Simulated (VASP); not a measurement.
Write the native input for VASP 6.6.1 that does the following.

```
Task                   : single point
Functional             : PBE
Potentials or basis    : VASP PAW PBE potentials, release 64 (N, As, In_d)
Cutoff                 : 600 eV
k mesh                 : 6 × 4 × 4
Occupations            : fermi-dirac, width 0.02 eV
Spin                   : no spin polarisation
Dipole correction      : no
Further INCAR settings : ALGO = Normal; EDIFF = 1e-06; NBANDS = 46
```

The structure of In2AsN lies in POSCAR:

```
In2AsN
1.0
    3.8802712188      0.0000000000      0.0000000000
    0.0000000000      7.0472050114      0.0000000000
    0.0000000000      0.0000000000      6.3709562304
N As In
2 2 4
Direct
    0.0000000000      0.9308681530     -0.0123068730
    0.5000000000      0.0691318470      0.4876931270
    0.5000000000      0.3917396778      0.0061019303
    0.0000000000      0.6082603222      0.5061019303
    0.0000000000      0.9575131456      0.3393536201
    0.5000000000      0.3738190262      0.4168513226
    0.5000000000      0.0424868544      0.8393536201
    0.0000000000      0.6261809738      0.9168513226
```

The input as run:

INCAR

```
SYSTEM = In2AsN
ALGO = Normal
EDIFF = 1E-6
ENCUT = 600
GGA = PE
GGA_COMPAT = .FALSE.
ISIF = 2
ISMEAR = -1
LASPH = .TRUE.
LCHARG = .FALSE.
LREAL = .FALSE.
LWAVE = .FALSE.
NBANDS = 46
NELM = 120
PREC = Accurate
SIGMA = 0.02
```

KPOINTS

```
k-points
0
G
  6 4 4
  0 0 0
```

Potentials or basis: VASP PAW PBE potentials, release 64 (N, As, In_d).

Command:

```bash
$ cat potpaw_PBE.64/N/POTCAR potpaw_PBE.64/As/POTCAR potpaw_PBE.64/In_d/POTCAR > POTCAR
$ mpirun -np 1 vasp_std > vasp.out
```

It gave:

```
Pressure               : 0.1 GPa
Largest force          : 0.005 eV/Å
Band gap on the k mesh : zero (bands 36 and 37 overlap by 0.15 eV)
```

Caveat: semilocal functionals underestimate gaps, and a narrow one can read as zero; spin-orbit coupling is left out, which moves the levels of the heavy elements.

It took 4.2 min on 1 thread of Oxide Virtual Turin-like Processor (shared host), peak memory 0.46 GiB.
